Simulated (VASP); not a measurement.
# TePt (C2/c) in VASP: single point with PBEsol

Aim: the single point of TePt with PBEsol.

Program: VASP 6.6.1. These are calculated values, not measurements. Logs are shortened: lines on timing, memory, paths and dates and some standing lists are left out, and cuts for length are marked.

## Step 1: The cell of the first run

The structure is monoclinic, space group C2/c (No. 15). The conventional cell has a = 4.223 Å, b = 7.315 Å, c = 5.546 Å, α = 90.00°, β = 92.29°, γ = 90.00°. Within 3.8 Å of Te (site symmetry 2) lie 6 Pt at 2.76 to 2.85 Å and 6 Te at 3.63 to 3.75 Å. Within 3.6 Å of Pt (site symmetry -1) lie 6 Te at 2.76 to 2.85 Å and 2 Pt at 2.77 Å.

## Step 2: Single point, PBEsol (shear of c along a, cell held: +4.0 %, then relaxed in part)

The input, INCAR:

```
ALGO = Normal
EDIFF = 1E-6
ENCUT = 520
GGA = PS
ISIF = 2
ISMEAR = 0
LASPH = True
LCHARG = False
LREAL = False
LWAVE = False
NBANDS = 24
NELM = 60
PREC = Accurate
SIGMA = 0.1
```

The input, KPOINTS:

```
k-points
0
Gamma
  12 12 10
```

The input, POSCAR:

```
TePt
1.0
    4.2231471745      0.0000000000      0.0000000000
   -2.1115735872      3.6573527370      0.0000000000
    0.2216659704      0.0000000000      5.5416492602
Te Pt
2 2
Direct
    0.3329339761      0.6658679523      0.2500000000
    0.6670660238      0.3341320477      0.7500000000
    0.0000000000      0.0000000000      0.0000000000
    0.0000000000      0.0000000000      0.5000000000
```

Potentials or basis: VASP PAW PBE potentials, release 64 (Te, Pt).

Command:

```console
> cat potpaw_PBE.64/Te/POTCAR potpaw_PBE.64/Pt/POTCAR > POTCAR
> mpirun -np 1 vasp_std > vasp.out
```

OUTCAR:

```text
EDIFF = 1E-6
   ENCUT = 520
   GGA = PS
   ISIF = 2
   ISMEAR = 0
   LASPH = True
   LREAL = False
   NELM = 60
   PREC = Accurate

 ion  position               nearest neighbor table
   1  0.333  0.666  0.250-   4 2.76   3 2.76   3 2.80   4 2.80   3 2.85   4 2.85   2 3.63   2 3.63

   2  0.667  0.334  0.750-   3 2.76   4 2.76   4 2.80   3 2.80   4 2.85   3 2.85   1 3.63   1 3.63

   3  0.000  0.000  0.000-   2 2.76   1 2.76   4 2.77   4 2.77   1 2.80   2 2.80   1 2.85   2 2.85

   4  0.000  0.000  0.500-   1 2.76   2 2.76   3 2.77   3 2.77   2 2.80   1 2.80   2 2.85   1 2.85

  LATTYP: Found a base centered monoclinic cell.
 ALAT       =     4.2231471745
 B/A-ratio  =     1.7320508076
 C/A-ratio  =     1.3132577622
 COS(beta)  =    -0.0399680383

  Lattice vectors:

 A1 = (  -2.1115735872,   3.6573527370,   0.0000000000)
 A2 = (  -2.1115735873,  -3.6573527370,   0.0000000000)
 A3 = (   0.2216659704,   0.0000000000,   5.5416492602)

Analysis of symmetry for initial positions (statically):
=====================================================================
 Subroutine PRICEL returns:
 Original cell was already a primitive cell.

 Routine SETGRP: Setting up the symmetry group for a
 base centered monoclinic supercell.

 Subroutine GETGRP returns: Found  4 space group operations
 (whereof  2 operations were pure point group operations)
 out of a pool of  4 trial point group operations.

The static configuration has the point symmetry S_2 .
 The point group associated with its full space group is C_2h.

Analysis of symmetry for dynamics (positions and initial velocities):
=====================================================================
 Subroutine PRICEL returns:
 Original cell was already a primitive cell.

 Routine SETGRP: Setting up the symmetry group for a
 base centered monoclinic supercell.

 Subroutine GETGRP returns: Found  4 space group operations
 (whereof  2 operations were pure point group operations)
 out of a pool of  4 trial point group operations.

The dynamic configuration has the point symmetry S_2 .
 The point group associated with its full space group is C_2h.

 Subroutine INISYM returns: Found  4 space group operations
 (whereof  2 operations are pure point group operations),
 and found     1 'primitive' translations

----------------------------------------------------------------------------------------

                                     Primitive cell

  volume of cell :      85.5938

  direct lattice vectors                    reciprocal lattice vectors
     4.223147175  0.000000000  0.000000000     0.236790232  0.136710904 -0.009471609
    -2.111573587  3.657352737  0.000000000     0.000000000  0.273421809  0.000000000
     0.221665970  0.000000000  5.541649260     0.000000000  0.000000000  0.180451695

  length of vectors
     4.223147175  4.223147174  5.546080808     0.273585812  0.273421809  0.180451695

  position of ions in fractional coordinates (direct lattice)
     0.332933976  0.665867952  0.250000000
     0.667066024  0.334132048  0.750000000
     0.000000000  0.000000000  0.000000000
     0.000000000  0.000000000  0.500000000

  ion indices of the primitive-cell ions
   primitive index   ion index
                 1           1
                 2           2
                 3           3
                 4           4

----------------------------------------------------------------------------------------

 KPOINTS: k-points

Automatic generation of k-mesh.
 Grid dimensions read from file:
 generate k-points for:   12   12   10

 Generating k-lattice:

  Cartesian coordinates                     Fractional coordinates (reciprocal lattice)
     0.019732519  0.011392575 -0.000789301     0.083333333 -0.000000000  0.000000000
     0.000000000  0.022785151  0.000000000     0.000000000  0.083333333  0.000000000
     0.000000000  0.000000000  0.018045169     0.000000000  0.000000000  0.100000000

  Length of vectors
     0.022798818  0.022785151  0.018045169

  Shift w.r.t. Gamma in fractional coordinates (k-lattice)
     0.000000000  0.000000000  0.000000000

 Subroutine IBZKPT returns following result:
 ===========================================

 Found    398 irreducible k-points:

 Following reciprocal coordinates:
            Coordinates               Weight
  0.000000  0.000000  0.000000      1.000000
  0.083333  0.000000  0.000000      4.000000
  0.166667 -0.000000  0.000000      4.000000
  0.250000  0.000000  0.000000      4.000000
  0.333333  0.000000 -0.000000      4.000000
  0.416667  0.000000 -0.000000      4.000000
[... 16 lines left out ...]
  0.333333  0.166667 -0.000000      4.000000
  0.416667  0.166667 -0.000000      4.000000
 [... further k-points ...]
   k-points           NKPTS =    398   k-points in BZ     NKDIM =    398   number of bands    NBANDS=     24
   number of dos      NEDOS =    301   number of ions     NIONS =      4
   total plane-waves  NPLWV =  43008
   dimension x,y,z NGX =    32 NGY =   32 NGZ =   42
   dimension x,y,z NGXF=    64 NGYF=   64 NGZF=   84
   ions per type =               2   2
   NGX,Y,Z   is equivalent  to a cutoff of  12.60, 12.60, 12.59 a.u.
   NGXF,Y,Z  is equivalent  to a cutoff of  25.19, 25.19, 25.18 a.u.
 SYSTEM =  unknown system
   PREC   = accura    normal or accurate (medium, high low for compatibility)
   ISTART =      0    job   : 0-new  1-cont  2-samecut
   ICHARG =      2    charge: 1-file 2-atom 10-const
   ISPIN  =      1    spin polarized calculation?
   LNONCOLLINEAR =      F non collinear calculations
   LSORBIT =      F    spin-orbit coupling
   LASPH  =      T    aspherical Exc in radial PAW
   ENCUT  =  520.0 eV  38.22 Ry    6.18 a.u.   7.85  7.85 10.31*2*pi/ulx,y,z
   NELM   =     60;   NELMIN=  2; NELMDL= -5     # of ELM steps
   EDIFF  = 0.1E-05   stopping-criterion for ELM
   LREAL  =      F    real-space projection
   EDIFFG = 0.1E-04   stopping-criterion for IOM
   NSW    =      0    number of steps for IOM
   IBRION =     -1    ionic relax: 0-MD 1-quasi-New 2-CG
   NFREE  =      0    steps in history (QN), initial steepest desc. (CG)
   ISIF   =      2    stress and relaxation
   ISYM   =      2    0-nonsym 1-usesym 2-fastsym
   POTIM  = 0.5000    time-step for ionic-motion
   TEBEG  =    0.0;   TEEND  =   0.0 temperature during run
   PSTRESS=    0.0 pullay stress
   NELECT =      32.0000    total number of electrons
   NUPDOWN=      -1.0000    fix difference up-down
   EMIN   =  10.00;   EMAX   =-10.00  energy-range for DOS
   EFERMI =   0.00;   METHOD = LEGACY
   ISMEAR =     0;   SIGMA  =   0.10  broadening in eV -4-tet -1-fermi 0-gaus
   EFERMI_NEDOS =   21; number of points for ismear=-14 and -15
   IALGO  =     38    algorithm
   IMIX   =      4    mixing-type and parameters
     AMIX     =   0.40;   BMIX     =  1.00
     AMIX_MAG =   1.60;   BMIX_MAG =  1.00
  volume/ion in A,a.u.               =      21.40       144.40
  Fermi-wavevector in a.u.,A,eV,Ry     =   1.179354  2.228656 18.924010  1.390875
  Thomas-Fermi vector in A             =   2.315666
   LORBIT       =      0    0 simple, 1 ext, 2 COOP (PROOUT), +10 PAW based schemes
   GGA     = PS    functional components
   LHFCALC =     F    Hartree Fock is set to
   AEXX    =    0.0000 exact exchange contribution
   IVDW    =     0    specifies the selected vdW correction
   LEPSILON=     F    determine dielectric tensor
   LRPA    =     F    only Hartree local field effects (RPA)
 non-spin polarized calculation
 Gauss-broadening in eV      SIGMA  =   0.10
  energy-cutoff  :      520.00
  volume of cell :       85.59
 maximum number of plane-waves:      2328
   NGX = 15   NGY = 15   NGZ = 21

 number of electron      32.0000004 magnetization

 Free energy of the ion-electron system (eV)
  ---------------------------------------------------
  ext. energy  EPLUGINS =         0.00000000
  ---------------------------------------------------
  free energy    TOTEN  =       -21.84149960 eV

  energy without entropy =      -21.83055650  energy(sigma->0) =      -21.83602805

 E-fermi :   9.5039     XC(G=0): -11.3729

 val. band max:        9.5026307969   @ k =  -0.3333  -0.3333   0.1000
 cond. band min:       9.5066751396   @ k =   0.4167  -0.3333   0.3000
 fundamental gap:      0.0040443427
 Fermi energy:         9.5039409934

 k-point     1 :       0.0000    0.0000    0.0000
  band No.  band energies     occupation
      1      -4.5924      2.00000
      2      -1.8237      2.00000
      3       2.2259      2.00000
      4       3.3314      2.00000
      5       3.3528      2.00000
      6       3.9323      2.00000
[... 16 lines left out ...]
     23      16.7315      0.00000
     24      16.9329      0.00000

 k-point     2 :       0.0833    0.0000    0.0000
  band No.  band energies     occupation
      1      -4.5235      2.00000
      2      -1.8663      2.00000
      3       2.3211      2.00000
      4       3.3610      2.00000
      5       3.4414      2.00000
      6       3.8919      2.00000
[... 16 lines left out ...]
     23      15.7768      0.00000
     24      16.5041      0.00000

 k-point     3 :       0.1667   -0.0000    0.0000
  band No.  band energies     occupation
      1      -4.3218      2.00000
      2      -1.9809      2.00000
      3       2.5995      2.00000
      4       3.4277      2.00000
      5       3.6801      2.00000
      6       3.7356      2.00000
[... 16 lines left out ...]
     23      15.2524      0.00000
     24      15.7767      0.00000
[... 514 lines left out ...]
 k-point    23 :       0.3333    0.1667   -0.0000
  band No.  band energies     occupation
      1      -3.0764      2.00000
      2      -2.5267      2.00000
      3       1.8693      2.00000
      4       3.4274      2.00000
      5       3.8210      2.00000
      6       4.2677      2.00000
[... 16 lines left out ...]
     23      16.3384      0.00000
     24      17.6376      0.00000

 k-point    24 :       0.4167    0.1667   -0.0000
  band No.  band energies     occupation
      1      -2.7960      2.00000
      2      -2.7164      2.00000
      3       1.6607      2.00000
      4       3.4011      2.00000
      5       3.7917      2.00000
      6       4.4005      2.00000
[... 16 lines left out ...]
     23      16.7999      0.00000
     24      17.4462      0.00000

 [... further k-points ...]

------------------------ aborting loop because EDIFF is reached ----------------------------------------

  FORCE on cell =-STRESS in cart. coord.  units (eV):
  Direction    XX          YY          ZZ          XY          YZ          ZX
  --------------------------------------------------------------------------------------
  -------------------------------------------------------------------------------------
  Total        0.0952096     -0.0279164     -0.1139547     -0.0000000      0.0000000     -0.3154171
  in kB        1.7821704     -0.5225504     -2.1330481     -0.0000000      0.0000000     -5.9041008
  external PRESSURE =      -0.2911427 kB  Pullay stress =       0.0000000 kB

 VOLUME and BASIS-vectors are now :
 -----------------------------------------------------------------------------
  energy-cutoff  :      520.00
  volume of cell :       85.59
      direct lattice vectors                 reciprocal lattice vectors
     4.223147175  0.000000000  0.000000000     0.236790232  0.136710904 -0.009471609
    -2.111573587  3.657352737  0.000000000     0.000000000  0.273421809  0.000000000
     0.221665970  0.000000000  5.541649260     0.000000000  0.000000000  0.180451695

 POSITION                                       TOTAL-FORCE (eV/Angst)
 -----------------------------------------------------------------------------------
      0.05542      2.43531      1.38541        -0.000000     -0.000708      0.000000
      2.27782      1.22204      4.15624         0.000000      0.000708      0.000000
      0.00000      0.00000      0.00000         0.000000     -0.000000      0.000000
      0.11083      0.00000      2.77082         0.000000     -0.000000      0.000000
 -----------------------------------------------------------------------------------
    total drift:                               -0.000000      0.000000      0.000000

  FREE ENERGIE OF THE ION-ELECTRON SYSTEM (eV)
  ---------------------------------------------------
  free  energy   TOTEN  =       -21.8414995974 eV

  energy  without entropy=      -21.8305565002  energy(sigma->0) =      -21.83602805
```

It took 7.3 min on 1 thread of AMD EPYC 9R45 (Zen 5), shared host; peak memory 0.74 GiB.

Results:

```yaml
Free_energy: -21.8415 eV
Pressure: 0.0 GPa
Band_gap_on_the_k_mesh: zero (bands 16 and 17 overlap by 1.20 eV)
```

Stress tensor (GPa, compression positive):
```
 0.18  0.00 -0.59
 0.00 -0.05  0.00
-0.59  0.00 -0.21
```

Levels at points of the mesh, in eV from the Fermi level:
```
           k point  band 12  band 13  band 14  band 15  band 16  band 17  band 18  band 19  band 20  band 21
(0.00, 0.00, 0.00)    -1.92    -1.67    -1.65     0.23     0.61     1.59     1.63     2.19     2.21     4.53
(0.50, 0.00, 0.00)    -2.89    -2.58    -2.08    -1.91    -1.58     1.37     2.53     3.38     3.61     4.18
(0.00, 0.50, 0.00)    -2.88    -2.59    -2.08    -1.91    -1.60     1.38     2.48     3.28     3.62     4.22
(0.00, 0.00, 0.50)    -3.38    -2.59    -2.59     0.79     0.79     1.16     1.16     3.97     3.97     5.43
(0.50, 0.00, 0.50)    -2.97    -2.95    -2.91    -0.49    -0.42     0.41     0.42     2.43     2.75     6.63
(0.00, 0.50, 0.50)    -3.02    -2.91    -2.91    -0.46    -0.46     0.43     0.43     2.60     2.60     6.84
```

Caveat: the cell differs from its parent crystal (shear of c along a, cell held: +4.0 %, then relaxed in part); the PAW data sets were made with another functional, which shifts forces and pressure a little; spin-orbit coupling is left out, which moves the levels of the heavy elements.
